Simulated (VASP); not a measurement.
# Al4GaRu2 (Cmmm) in VASP: relaxation of cell and atoms with PBE

Aim: the relaxation of cell and atoms of Al4GaRu2 with PBE.

All numbers are computed with VASP 6.6.1; they aren't measurements. Logs are shortened: lines on timing, memory, paths and dates and some standing lists are left out, and cuts for length are marked.

## 1. The cell of the first run

It takes space group Cmmm (No. 65, orthorhombic). Conventional cell: a = 7.082 Å, b = 7.567 Å, c = 4.898 Å, α = 90.00°, β = 90.00°, γ = 90.00°. Al (site symmetry 2/m) has 2 Al at 2.45 Å and 4 Ru at 3.12 Å within 3.2 Å. Within 2.6 Å of Al (site symmetry 2/m) lie 2 Ru at 1.94 Å and 2 Al at 2.45 Å and 2 Ga at 2.59 Å. Ga (site symmetry mmm) has 2 Ru at 2.19 Å and 4 Al at 2.59 Å within 2.9 Å. Ru (site symmetry 2mm) has 2 Al at 1.94 Å and 1 Ga at 2.19 Å within 2.6 Å.

The cell was generated, and may not be a known phase.

## 2. Relaxation of cell and atoms, PBE

The input, INCAR:

```
SYSTEM = Al4GaRu2
PREC = Accurate ; ENCUT = 500
EDIFF = 1E-7 ; ISMEAR = 0
SIGMA = 0.2 ; LREAL = .FALSE.
LASPH = .TRUE. ; NELM = 120
ALGO = Normal ; ISIF = 3
LWAVE = .FALSE. ; LCHARG = .FALSE.
GGA = PE ; IBRION = 2
NSW = 36 ; EDIFFG = -0.08
GGA_COMPAT = .FALSE. ; NELMIN = 4
```

The input, KPOINTS:

```
Automatic mesh
0
G
  3 3 3
  0 0 0
```

The input, POSCAR:

```
Al4GaRu2
1.0
    3.5409353900     -3.7833063600      0.0000000000
    3.5409353900      3.7833063600      0.0000000000
    0.0000000000      0.0000000000      4.8979276100
Al Ga Ru
4 1 2
Direct
    0.0000000000      0.5000000000      0.5000000000
    0.5000000000      0.0000000000      0.5000000000
    0.0000000000      0.5000000000      0.0000000000
    0.5000000000      0.0000000000      0.0000000000
    0.5000000000      0.5000000000      0.0000000000
    0.8086022700      0.8086022700      0.0000000000
    0.1913977300      0.1913977300      0.0000000000
```

Potentials or basis: VASP PAW PBE potentials, release 64 (Al, Ga_d, Ru_pv).

On the command line:

```sh
$ cat potpaw_PBE.64/Al/POTCAR potpaw_PBE.64/Ga_d/POTCAR potpaw_PBE.64/Ru_pv/POTCAR > POTCAR
$ mpirun -np 1 vasp_std > vasp.out
```

OUTCAR:

```text
SYSTEM = Al4GaRu2
   PREC = Accurate
   ENCUT = 500
   EDIFF = 1E-7
   ISMEAR = 0
   LREAL = .FALSE.
   LASPH = .TRUE.
   NELM = 120
   ISIF = 3
   GGA = PE
   IBRION = 2
   NSW = 36
   EDIFFG = -0.08
   NELMIN = 4

 ion  position               nearest neighbor table
   1  0.000  0.500  0.500-   3 2.45   3 2.45   7 3.12   6 3.12   6 3.12   7 3.12
   2  0.500  0.000  0.500-   4 2.45   4 2.45   7 3.12   6 3.12   6 3.12   7 3.12
   3  0.000  0.500  0.000-   6 1.94   7 1.94   1 2.45   1 2.45   5 2.59   5 2.59
   4  0.500  0.000  0.000-   6 1.94   7 1.94   2 2.45   2 2.45   5 2.59   5 2.59
   5  0.500  0.500  0.000-   6 2.19   7 2.19   3 2.59   4 2.59   4 2.59   3 2.59
   6  0.809  0.809  0.000-   3 1.94   4 1.94   5 2.19   7 2.71   1 3.12   2 3.12   1 3.12   2 3.12

   7  0.191  0.191  0.000-   3 1.94   4 1.94   5 2.19   6 2.71   1 3.12   2 3.12   1 3.12   2 3.12

  LATTYP: Found a base centered orthorhombic cell.
 ALAT       =     7.0818707800
 B/A-ratio  =     1.0684482893
 C/A-ratio  =     0.6916149365

  Lattice vectors:

 A1 = (   3.5409353900,  -3.7833063600,   0.0000000000)
 A2 = (   3.5409353900,   3.7833063600,   0.0000000000)
 A3 = (   0.0000000000,   0.0000000000,   4.8979276100)

Analysis of symmetry for initial positions (statically):
=====================================================================
 Subroutine PRICEL returns:
 Original cell was already a primitive cell.

 Routine SETGRP: Setting up the symmetry group for a
 base centered orthorhombic supercell.

 Subroutine GETGRP returns: Found  8 space group operations
 (whereof  8 operations were pure point group operations)
 out of a pool of  8 trial point group operations.

The static configuration has the point symmetry D_2h.

Analysis of symmetry for dynamics (positions and initial velocities):
=====================================================================
 Subroutine PRICEL returns:
 Original cell was already a primitive cell.

 Routine SETGRP: Setting up the symmetry group for a
 base centered orthorhombic supercell.

 Subroutine GETGRP returns: Found  8 space group operations
 (whereof  8 operations were pure point group operations)
 out of a pool of  8 trial point group operations.

The dynamic configuration has the point symmetry D_2h.

 Subroutine INISYM returns: Found  8 space group operations
 (whereof  8 operations are pure point group operations),
 and found     1 'primitive' translations

----------------------------------------------------------------------------------------

                                     Primitive cell

  volume of cell :     131.2296

  direct lattice vectors                    reciprocal lattice vectors
[... 57 lines left out ...]
 -0.333333  0.333333  0.000000      2.000000
  0.000000  0.000000  0.333333      2.000000
  0.333333  0.000000  0.333333      8.000000
  0.333333  0.333333  0.333333      4.000000
 -0.333333  0.333333  0.333333      4.000000
   k-points           NKPTS =      8   k-points in BZ     NKDIM =      8   number of bands    NBANDS=     31
   number of dos      NEDOS =    301   number of ions     NIONS =      7
   total plane-waves  NPLWV =  57600
   dimension x,y,z NGX =    40 NGY =   40 NGZ =   36
   dimension x,y,z NGXF=    80 NGYF=   80 NGZF=   72
   ions per type =               4   1   2
   NGX,Y,Z   is equivalent  to a cutoff of  12.83, 12.83, 12.22 a.u.
   NGXF,Y,Z  is equivalent  to a cutoff of  25.67, 25.67, 24.44 a.u.
 SYSTEM =  Al4GaRu2
   PREC   = accura    normal or accurate (medium, high low for compatibility)
   ISTART =      0    job   : 0-new  1-cont  2-samecut
   ICHARG =      2    charge: 1-file 2-atom 10-const
   ISPIN  =      1    spin polarized calculation?
   LNONCOLLINEAR =      F non collinear calculations
   LSORBIT =      F    spin-orbit coupling
   LASPH  =      T    aspherical Exc in radial PAW
   ENCUT  =  500.0 eV  36.75 Ry    6.06 a.u.   9.45  9.45  8.93*2*pi/ulx,y,z
   NELM   =    120;   NELMIN=  4; NELMDL= -5     # of ELM steps
   EDIFF  = 0.1E-06   stopping-criterion for ELM
   LREAL  =      F    real-space projection
   EDIFFG = -.8E-01   stopping-criterion for IOM
   NSW    =     36    number of steps for IOM
   IBRION =      2    ionic relax: 0-MD 1-quasi-New 2-CG
   NFREE  =      1    steps in history (QN), initial steepest desc. (CG)
   ISIF   =      3    stress and relaxation
   ISYM   =      2    0-nonsym 1-usesym 2-fastsym
   POTIM  = 0.5000    time-step for ionic-motion
   TEBEG  =    0.0;   TEEND  =   0.0 temperature during run
   PSTRESS=    0.0 pullay stress
   NELECT =      53.0000    total number of electrons
   NUPDOWN=      -1.0000    fix difference up-down
   EMIN   =  10.00;   EMAX   =-10.00  energy-range for DOS
   EFERMI =   0.00;   METHOD = LEGACY
   ISMEAR =     0;   SIGMA  =   0.20  broadening in eV -4-tet -1-fermi 0-gaus
   EFERMI_NEDOS =   21; number of points for ismear=-14 and -15
   IALGO  =     38    algorithm
   IMIX   =      4    mixing-type and parameters
     AMIX     =   0.40;   BMIX     =  1.00
     AMIX_MAG =   1.60;   BMIX_MAG =  1.00
  volume/ion in A,a.u.               =      18.75       126.51
  Fermi-wavevector in a.u.,A,eV,Ry     =   1.210104  2.286766 19.923727  1.464353
  Thomas-Fermi vector in A             =   2.345661
   LORBIT       =      0    0 simple, 1 ext, 2 COOP (PROOUT), +10 PAW based schemes
   GGA     = PE    functional components
   LHFCALC =     F    Hartree Fock is set to
   AEXX    =    0.0000 exact exchange contribution
   IVDW    =     0    specifies the selected vdW correction
   LEPSILON=     F    determine dielectric tensor
   LRPA    =     F    only Hartree local field effects (RPA)
 conjugate gradient relaxation of ions
 non-spin polarized calculation
 Gauss-broadening in eV      SIGMA  =   0.20
  energy-cutoff  :      500.00
  volume of cell :      131.23
 maximum number of plane-waves:      3350
 NGX is ok and might be reduce to    40

--------------------------------------- Ionic step        1  -------------------------------------------

 number of electron      53.0000014 magnetization

 Free energy of the ion-electron system (eV)
  ---------------------------------------------------
  ext. energy  EPLUGINS =         0.00000000
  ---------------------------------------------------
  free energy    TOTEN  =       -25.03607364 eV

  energy without entropy =      -24.93650211  energy(sigma->0) =      -24.98628787

 E-fermi :   6.3412     XC(G=0): -10.1811

 val. band max:        6.2812132297   @ k =  -0.3333   0.3333   0.3333
 cond. band min:       6.3840143414   @ k =   0.3333   0.0000   0.3333
 fundamental gap:      0.1028011117
 Fermi energy:         6.3411808838
[... 876 lines left out ...]
--------------------------------------- Ionic step        9  -------------------------------------------

 number of electron      52.9999961 magnetization

 Free energy of the ion-electron system (eV)
  ---------------------------------------------------
  ext. energy  EPLUGINS =         0.00000000
  ---------------------------------------------------
  free energy    TOTEN  =       -31.16454159 eV

  energy without entropy =      -31.02897700  energy(sigma->0) =      -31.09675929

 E-fermi :   4.3639     XC(G=0):  -9.3436

 val. band max:        4.3599061985   @ k =  -0.3333   0.3333   0.0000
 cond. band min:       4.3676852459   @ k =   0.0000   0.0000   0.0000
 fundamental gap:      0.0077790474
 Fermi energy:         4.3638616179
[... 304 lines left out ...]
  FREE ENERGIE OF THE ION-ELECTRON SYSTEM (eV)
  ---------------------------------------------------
  free  energy   TOTEN  =       -31.1645415866 eV

  energy  without entropy=      -31.0289770001  energy(sigma->0) =      -31.09675929

 reached required accuracy - stopping structural energy minimisation
```

OSZICAR:

```text
N       E                     dE             d eps       ncg     rms          rms(c)
DAV:   1     0.479801425973E+03    0.47980E+03   -0.26949E+04   629   0.189E+03
DAV:   2     0.152428986379E+02   -0.46456E+03   -0.45255E+03   538   0.530E+02
DAV:   3    -0.269046951811E+02   -0.42148E+02   -0.41256E+02   595   0.126E+02
[... 121 lines left out ...]
DAV:   7    -0.311645410606E+02   -0.39695E-06   -0.70065E-05   715   0.503E-02    0.111E-02
DAV:   8    -0.311645408468E+02    0.21381E-06   -0.13113E-05   644   0.165E-02    0.471E-03
DAV:   9    -0.311645413000E+02   -0.45321E-06   -0.10157E-06   605   0.586E-03    0.166E-03
DAV:  10    -0.311645416105E+02   -0.31049E-06   -0.75049E-08   311   0.170E-03    0.363E-04
DAV:  11    -0.311645415866E+02    0.23904E-07   -0.18383E-08   297   0.881E-04
   9 F= -.31164542E+02 E0= -.31096759E+02  d E =-.859445E-02
```

Wall time 8.3 min (1 thread of Intel Xeon 8481C, shared host); peak memory 0.25 GiB.

Results:

```
Free energy                           : -31.1645 eV
Relaxed volume                        : 23.34 Å³/atom
Relaxed cell                          : a = 5.762 Å, b = 5.762 Å, c = 5.045 Å, α = 90.00°, β = 90.00°, γ = 102.75°
Space group after relaxing (to 0.1 Å) : Cmmm (No. 65)
Energy gained by relaxing             : 875.5 meV/atom
Ionic steps                           : 9
Pressure after relaxing               : 0.0 GPa
Largest force after relaxing          : 0.056 eV/Å
Band gap on the k mesh                : zero (an odd number of electrons rules out a gap without spin polarisation)
```

Forces on the atoms (eV/Å):
```
Al   0.000  0.000  0.000
Al   0.000  0.000  0.000
Al   0.000  0.000  0.000
Al   0.000  0.000  0.000
Ga   0.000  0.000  0.000
Ru  -0.056  0.000  0.000
Ru   0.056  0.000  0.000
```

The path:
| step | energy change (eV) | largest force (eV/Å) | pressure (GPa) | volume (Å³) |
| --- | --- | --- | --- | --- |
| 1 | 0.0000 | 6.7578 | 34.65 | 131.23 |
| 2 | -2.3472 | 0.3274 | -8.84 | 217.13 |
| 3 | -5.8249 | 0.8993 | -2.57 | 167.70 |
| 4 | -5.8503 | 1.0137 | -1.81 | 165.80 |
| 5 | -5.8571 | 1.1256 | -1.07 | 164.11 |
| 6 | -6.1012 | 0.5913 | 0.24 | 161.61 |
| 7 | -6.1198 | 0.1359 | 0.91 | 160.76 |
| 8 | -6.1199 | 0.1794 | 0.85 | 160.83 |
| 9 | -6.1285 | 0.0559 | -0.04 | 163.36 |

Final structure:
```yaml
crystal:
  lattice:
    - [3.59640, -4.50143, 0.00000]
    - [3.59640, 4.50143, 0.00000]
    - [0.00000, 0.00000, 5.04546]
  atoms:
    - { symbol: Al, position: [0.00000, 0.50000, 0.50000] }
    - { symbol: Al, position: [0.50000, 0.00000, 0.50000] }
    - { symbol: Al, position: [0.00000, 0.50000, 0.00000] }
    - { symbol: Al, position: [0.50000, 0.00000, 0.00000] }
    - { symbol: Ga, position: [0.50000, 0.50000, 0.00000] }
    - { symbol: Ru, position: [0.84103, 0.84103, 0.00000] }
    - { symbol: Ru, position: [0.15897, 0.15897, 0.00000] }
```

Caveat: the k points lie up to 0.42 Å⁻¹ apart in the final cell, too coarse for converged energies and pressures of a metal; the volume moved by over 15 % at a fixed basis, so the end points are rough; the relaxation stopped at a loose force limit of 0.08 eV/Å, so its end isn't a converged minimum.
